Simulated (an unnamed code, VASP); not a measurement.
## Two plane-wave programs on In4PtSe

INCAR

```
SYSTEM = In4PtSe
ALGO = Normal
EDIFF = 1E-6
ENCUT = 500
GGA = PE
GGA_COMPAT = .FALSE.
ISIF = 2
ISMEAR = 0
ISPIN = 2
LASPH = .TRUE.
LCHARG = .FALSE.
LMAXMIX = 4
LORBIT = 11
LREAL = .FALSE.
LWAVE = .FALSE.
MAGMOM = 0 0 0 0 1 0
NBANDS = 47
NELM = 200
PREC = Accurate
SIGMA = 0.1
```

File KPOINTS:

```
k-points
0
G
  6 6 2
  0 0 0
```

File POSCAR:

```
In4PtSe
1.0
    3.8605935140      0.0000000000      0.0000000000
   -1.9302967570      3.3433720568      0.0000000000
    0.0000000000      0.0000000000     11.9868710260
In Pt Se
4 1 1
Direct
    0.0000000000      0.0000000000      0.1369800508
    0.6666666667      0.3333333333      0.3417257910
    0.6666666667      0.3333333333      0.6582742090
    0.0000000000      0.0000000000      0.8630199492
    0.3333333333      0.6666666667      0.0000000000
    0.3333333333      0.6666666667      0.5000000000
```

Input for the unnamed code:

```yaml
crystal:
  lattice:
    - [3.860593514, 0.0, 0.0]
    - [-1.930296757, 3.3433720568, 0.0]
    - [0.0, 0.0, 11.986871026]
  atoms:
    - { symbol: In, position: [0.0, 0.0, 0.1369800508] }
    - { symbol: In, position: [0.6666666667, 0.3333333333, 0.341725791] }
    - { symbol: In, position: [0.6666666667, 0.3333333333, 0.658274209] }
    - { symbol: In, position: [0.0, 0.0, 0.8630199492] }
    - { symbol: Pt, position: [0.3333333333, 0.6666666667, 0.0], spin: 1.0 }
    - { symbol: Se, position: [0.3333333333, 0.6666666667, 0.5] }
basis:
  ecutwfc: 420
kpoints:
  mp_grid: { grid: [6, 6, 2] }
hamiltonian:
  xc: pbe
scf:
  occupations: { method: gaussian, width: 0.1 }
  lower_state_search: "off"
output:
  forces: true
  stress: true
  eigenvalues: true
  populations: true
magnetization:
  spin_polarized: true
```

Change from the starting cell: species swapped into the NbMoSe4 type (P-6m2, No. 187).

Alike in both runs: task single point; functional PBE; k mesh 6 × 6 × 2; occupations gaussian, width 0.1 eV; collinear spin.

|  | VASP | unnamed code |
| --- | --- | --- |
| version | VASP 6.6.1 | unnamed code |
| potentials or method | VASP PAW PBE potentials, release 64 (In_d, Pt, Se) | scalar-relativistic, plane waves, PAW |
| plane-wave cutoff (eV) | 500 | 420 |
| valence electrons in the cell | 68 | 86 |

```csv
,VASP,unnamed code,unnamed code less VASP
gap on the k mesh at the Fermi level (eV),none,none,-
pressure (GPa),-0.1,-0.1,-0.01
"traceless stress, the component that is largest in VASP (GPa)",-0.25,-0.26,-0.008
rms of the force components (eV/Å),0.028,0.028,-0.0003
net moment per atom (μB),0.00,0.00,0.000
```

Atom by atom the forces differ by 0.002 eV/Å (rms over components). A gap of «none» marks a metal or a gap that the smearing closes. VASP's potentials hold 68 valence electrons a cell and the unnamed code's 86, so a difference there can come from the potentials and not from the codes. The unnamed code's warnings: seeded moment not kept.

Spin-orbit coupling is off throughout.

How long it took:

|  | unnamed code | VASP |
| --- | --- | --- |
| wall time | 41 s | not given |
| run on | 1 thread | 1 core |
| processor | Intel Xeon Platinum 8259CL (Skylake/Cascade Lake) | virtual AMD Turin |
| launch command | `dft run input.yaml --threads 1 --pin off --max-ram 2560MiB --backend cpu --events-out ev --progress --plain --runs-dir out` | `mpirun -np 1 vasp_std > vasp.out` |

Each run was timed once on a host shared with other jobs, which can slow it. A run may also have computed things that aren't shown. The unnamed code was a development build. These times show the scale of the cost.
